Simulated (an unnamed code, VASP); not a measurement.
This is a calculation of LiBr for the unnamed code.

File input.yaml:

```yaml
crystal:
  lattice:
    - [0.0, 2.75065, 2.75065]
    - [2.75065, 0.0, 2.75065]
    - [2.75065, 2.75065, 0.0]
  atoms:
    - { symbol: Br, position: [0.5, 0.5, 0.5] }
    - { symbol: Li, position: [0.0, 0.0, 0.0] }
kpoints:
  mp_grid: { grid: [8, 8, 8] }
scf:
  occupations: { method: gaussian, width: 0.05 }
hamiltonian:
  xc: blyp
  pseudopotentials: { kind: all_electron, lapw: { basis_error: 0.001 } }
output:
  forces: true
  stress: true
  eigenvalues: true
```

Potentials or basis: all-electron LAPW, scalar-relativistic.

Run with:

```sh
$ dft run input.yaml --threads 1 --pin off --max-ram 3072MiB --backend cpu --events-out ev --progress --plain --runs-dir out
```

Question: Set up the same calculation for VASP 6.6.1. Potentials there: VASP PAW PBE potentials, release 64 (Br, Li_sv).

Answer: As run (the cutoff follows the program's own potentials):

File INCAR:

```
SYSTEM = LiBr
PREC     = Accurate       ! precision mode
ENCUT    = 750            ! plane-wave cutoff, eV
EDIFF    = 1E-6           ! SCF threshold, eV
ISMEAR   = 0              ! smearing method
SIGMA    = 0.05           ! smearing width, eV
LREAL    = .FALSE.        ! projectors in reciprocal space
LASPH    = .TRUE.         ! aspherical terms in the spheres
NELM     = 120            ! most SCF steps
ALGO     = Normal         ! electronic algorithm
ISIF     = 2              ! what is computed and relaxed
LWAVE    = .FALSE.        ! write WAVECAR
LCHARG   = .TRUE.         ! write CHGCAR
GGA      = B5             ! functional
ALDAX    = 1.0          
AGGAX    = 1.0          
AGGAC    = 1.0          
ALDAC    = 0.0          
LELF     = .TRUE.         ! ELF
LVHAR    = .TRUE.       
NBANDS   = 12             ! bands
GGA_COMPAT= .FALSE.
```

File KPOINTS:

```
regular mesh
0
G
  8 8 8
  0 0 0
```

File POSCAR:

```
LiBr
1.0
    0.0000000000      2.7506500000      2.7506500000
    2.7506500000      0.0000000000      2.7506500000
    2.7506500000      2.7506500000      0.0000000000
Br Li
1 1
Direct
    0.5000000000      0.5000000000      0.5000000000
    0.0000000000      0.0000000000      0.0000000000
```

Potentials or basis: VASP PAW PBE potentials, release 64 (Br, Li_sv).

The run is started by

```bash
$ cat potpaw_PBE.64/Br/POTCAR potpaw_PBE.64/Li_sv/POTCAR > POTCAR
$ mpirun -np 1 vasp_std > vasp.out
```

Both were run:

|  | VASP | unnamed code | unnamed code less VASP |
| --- | --- | --- | --- |
| gap on the k mesh at the Fermi level (eV) | 5.12 | 5.09 | -0.028 |
| least direct gap on the mesh (eV) | 5.12 | 5.09 | -0.028 |
| pressure (GPa) | 1.7 | 1.7 | +0.01 |

VASP's potentials were made for PBE, not for BLYP. The unnamed code ran all-electron here, and VASP with PAW potentials.

Cost of the runs:

- unnamed code: 2.9 s of wall time on 1 thread of an Arm Neoverse V1, started by `dft run input.yaml --threads 1 --pin off --max-ram 3072MiB --backend cpu --events-out ev --progress --plain --runs-dir out`.

Each run was timed once on a host shared with other jobs, which can slow it. A run may also have computed things that aren't shown. The unnamed code was a development build. These times show the scale of the cost.
